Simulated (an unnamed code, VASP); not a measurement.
# One calculation of TiB4, two programs

```
CELL_PARAMETERS angstrom
1.51941 -2.59193 0.00000
1.51941 2.59193 0.00000
-0.53515 0.00000 4.85920
ATOMIC_POSITIONS crystal
Ti 0.00000 0.00000 0.00000
B 0.58065 0.24113 0.67164
B 0.24113 0.58065 0.67164
B 0.75887 0.41935 0.32836
B 0.41935 0.75887 0.32836
```

Change from the starting cell: the structure that the rattled cell fell into.

Alike in both runs: task single point; functional PBE; dispersion D3(BJ); k mesh 6 × 6 × 4; occupations gaussian, width 0.1 eV; collinear spin.

|  | VASP | unnamed code |
| --- | --- | --- |
| version | VASP 6.6.1 | unnamed code |
| potentials or method | VASP PAW PBE potentials, release 64 (Ti_sv, B), cutoff 520 eV | scalar-relativistic, plane waves, PAW |
| valence electrons in the cell | 24 | 24 |

|  | VASP | unnamed code | unnamed code less VASP |
| --- | --- | --- | --- |
| gap on the k mesh at the Fermi level (eV) | none | none | - |
| pressure (GPa) | 0.2 | 0.0 | -0.17 |
| traceless stress, the component that is largest in VASP (GPa) | -0.94 | -0.91 | +0.038 |
| rms of the force components (eV/Å) | 0.027 | 0.026 | -0.0011 |
| net moment per atom (μB) | 0.00 | 0.00 | 0.000 |

Atom by atom the forces differ by 0.002 eV/Å (rms over components). A gap of «none» marks a metal or a gap that the smearing closes. The unnamed code's warnings: seeded moment not kept.

The k mesh is coarse, so the values compare programs but aren't converged.

How long it took:

- unnamed code: 7.5 s of wall time on 1 thread of an Intel Xeon Platinum 8488C (Sapphire Rapids), started by `dft run input.yaml --threads 1 --pin off --max-ram 2048MiB --backend cpu --events-out ev --progress --plain --runs-dir out`.

Each run was timed once on a host shared with other jobs, which can slow it. A run may also have computed things that aren't shown. The unnamed code was a development build.
